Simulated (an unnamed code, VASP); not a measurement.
# One calculation of Ga2SnO3, two programs

```xyz
6
Lattice="-3.6895 3.6895 3.5425 3.6895 -3.6895 3.5425 3.6895 3.6895 -3.5425" Properties=species:S:1:pos:R:3 pbc="T T T"
Ga    0.0000    3.6895    1.7712
Ga    3.6895    0.0000    1.7712
Sn    0.0000    0.0000    3.5425
O     0.0000    3.6895    0.0000
O     3.6895    0.0000    0.0000
O     0.0000    0.0000    0.0000
```

Alike in both runs: task relaxation of cell and atoms; functional PBE; k mesh 4 × 4 × 4; occupations gaussian, width 0.1 eV; no spin polarisation.

|  | VASP | unnamed code |
| --- | --- | --- |
| version | VASP 6.6.1 | unnamed code |
| potentials or method | VASP PAW PBE potentials, release 64 (Ga_d, Sn_d, O) | scalar-relativistic, plane waves, PAW |
| plane-wave cutoff (eV) | 600 | 420 |
| valence electrons in the cell | 58 | 58 |

VASP gave:

```
gap on the k mesh at the Fermi level, each at its own relaxed structure (eV)  : none
relaxed volume (Å³/atom)                                                      : 17.45
relaxed length of the cell vector where the two differ most in proportion (Å) : 5.303
```

Question: Estimate the unnamed code's values.

Answer: gap on the k mesh at the Fermi level, each at its own relaxed structure (eV): none; relaxed volume (Å³/atom): 17.63; relaxed length of the cell vector where the two differ most in proportion (Å): 5.306.

A gap of «none» marks a metal or a gap that the smearing closes.

Noted on VASP's run: the volume moved by over 15 %.

Run times:

- unnamed code: 79 s of wall time on 1 thread of an Arm Neoverse V1, started by `dft run input.yaml --threads 1 --pin off --max-ram 2560MiB --backend cpu --events-out ev --progress --plain --runs-dir out`.

Each time is that of a single run on a host shared with other jobs, which can slow it. The unnamed code's time covers its whole relaxation, of 10 steps. The unnamed code was a development build. These times show the scale of the cost.
